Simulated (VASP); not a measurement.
Here is a VASP 6.6.1 calculation.

File INCAR:

```
PREC = Accurate
ENCUT = 450
EDIFF = 1E-7
ISMEAR = -1
SIGMA = 0.05
LREAL = False
LASPH = True
NELM = 120
ALGO = Normal
ISIF = 2
LWAVE = False
LCHARG = False
LDIPOL = True
IDIPOL = 3
DIPOL = 0.5 0.5 0.500
GGA = PE
IBRION = 2
NSW = 60
EDIFFG = -0.01
GGA_COMPAT = False
NELMIN = 4
NELMDL = -8
```

The input KPOINTS:

```
regular mesh
0
Gamma
  14 14 1
```

The input POSCAR:

```
Ti
1.0
    2.9079438475      0.0000000000      0.0000000000
   -1.4539719237      2.5183532447      0.0000000000
    0.0000000000      0.0000000000     18.3743000000
Ti
2
Direct
    0.8333333330      0.1666666670      0.4353900226
    0.1666666670      0.8333333330      0.5646099774
```

Potentials or basis: VASP PAW PBE potentials, release 64 (Ti_sv).

Run with:

```sh
$ cat potpaw_PBE.64/Ti_sv/POTCAR > POTCAR
$ mpirun -np 1 vasp_std > vasp.out
```

Predict the energy gained by relaxing.

87.4 meV/atom.

What does it give for the band gap on the k mesh?

Zero (bands 12 and 13 overlap by 0.57 eV).

Step by step:
```tsv
step	energy change (eV)	largest force (eV/Å)	pressure (GPa)
1	0.0000	0.8941	-2.10
2	-0.0728	0.7801	-1.55
3	-0.1709	0.2242	0.53
4	-0.1735	0.1175	0.00
5	-0.1748	0.0116	0.17
6	-0.1748	0.0236	0.23
7	-0.1748	0.0035	0.20
```

Cost: the PBE relaxation behind this (2 atoms in its input) took 2.4 min on one MPI rank of virtual AMD Turin. The host was shared, so the time is rough.
